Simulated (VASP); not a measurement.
# SnO: single point with PBE+D3(BJ)

SnO, a slab with vacuum:

```
CELL_PARAMETERS angstrom
3.82017 0.00000 0.00000
0.00000 3.82017 0.00000
0.00000 0.00000 22.22607
ATOMIC_POSITIONS crystal
Sn 0.50000 0.00000 0.20246
Sn 0.00000 0.50000 0.30867
Sn 0.00000 0.83333 0.48723
Sn 0.50000 0.33333 0.59344
O 0.00000 0.00000 0.25558
O 0.50000 0.50000 0.25559
O 0.50000 0.83333 0.54031
O 0.00000 0.33333 0.54032
```

This cell differs from its parent crystal: layers slid over each other, then relaxed in part.

* Program: VASP 6.6.1
* Task: single point
* Functional: PBE
* Dispersion: D3(BJ)
* Potentials or basis: VASP PAW PBE potentials, release 64 (Sn_d, O)
* Cutoff: 520 eV
* k mesh: 7 × 7 × 1
* Occupations: gaussian, width 0.05 eV
* Spin: no spin polarisation
* Dipole correction: yes
* Further INCAR settings: ALGO = Normal; EDIFF = 1e-06; NBANDS = 50; NELMDL = -8

- Largest force: 0.107 eV/Å
- Band gap on the k mesh: 2.27 eV (least direct gap 2.50 eV)
- Dispersion energy per atom: -0.157 eV

Forces on the atoms (eV/Å):
```
Sn   0.000 -0.007 -0.097
Sn   0.000 -0.044  0.097
Sn   0.000  0.044 -0.097
Sn   0.000  0.007  0.097
O    0.000 -0.034  0.001
O    0.000  0.014  0.001
O    0.000 -0.014 -0.001
O    0.000  0.034 -0.001
```

Levels at points of the mesh, in eV from the valence-band top:
```csv
k point,band 37,band 38,band 39,band 40,band 41,band 42,band 43,band 44
"(0.00, 0.00, 0.00)",-2.02,-2.02,-0.73,-0.04,2.47,2.79,2.79,3.87
```

Run time: 8.3 min on 1 thread of Oxide Virtual Turin-like Processor, on a shared host, peak memory 0.41 GiB.

Caveat: the cell differs from its parent crystal (layers slid over each other, then relaxed in part); spin-orbit coupling is left out, which moves the levels of the heavy elements.
